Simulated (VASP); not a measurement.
A run of VASP 6.6.1 is set up as follows.

The input INCAR:

```
PREC = Accurate
ENCUT = 600
EDIFF = 1E-8
ISMEAR = -1
SIGMA = 0.05
LREAL = F
LASPH = T
NELM = 100
ALGO = Normal
ISIF = 3
LWAVE = F
LCHARG = T
GGA = PS
IBRION = 6
NFREE = 2
POTIM = 0.015
NSW = 1
```

The input KPOINTS:

```
Automatic mesh
0
Gamma
  7 7 7
```

Contents of POSCAR:

```
Sb
1.0
    0.1733647600      2.3885337500      2.4958692300
    2.4173055400      0.0646925500      2.6045414300
    2.3204533900      2.4003538000      0.1615447000
Sb
1
Direct
    0.0000000000      0.0000000000      0.0000000000
```

Potentials or basis: VASP PAW PBE potentials, release 64 (Sb).

Command:

```bash
$ cat potpaw_PBE.64/Sb/POTCAR > POTCAR
$ mpirun -np 1 vasp_std > vasp.out
```

Problem. Predict the Voigt bulk modulus.

Solution. 64 GPa.

Clamped-ion elastic tensor (GPa):
```
 28  62  96  23 -16 -10
 62  58  73 -10  15  13
 96  73  29 -16 -26 -25
 23 -10 -16   5  -3  30
-16  15 -26  -3 -10  15
-10  13 -25  30  15  21
```

Note on the elastic constants: the pressures along x, y and z are −1.8, 0.22 and 0.08 GPa, with shear stresses of up to 1.9 GPa, from OUTCAR's first "in kB" line. With IBRION = 6, VASP's tables follow a convention in which the nine constants of the upper-left block (C11, C12, …, C33) lack the cell's pressure, while stability, moduli and sound speeds follow from the slopes of stress against strain, which include it. So each of those nine had the mean of the pressures along its two axes added, and the others, such as C44, are unchanged. For a stress that isn't hydrostatic this is approximate, and the constants may still be off by about 2.1 GPa. That makes C11 28 GPa in place of 29, and the Voigt bulk modulus 64 GPa in place of 65.

Caveat: the elastic tensor has a negative eigenvalue, so either the cell is unstable as it stands or the mesh is too thin; the PAW data sets were made with another functional, which shifts forces and pressure a little.

A run of the PBEsol elastic-constant calculation behind this needed 2.4 min of wall time on one MPI rank of Intel Xeon 6975P-C (Granite Rapids). The host was shared with other jobs, which can slow a run.
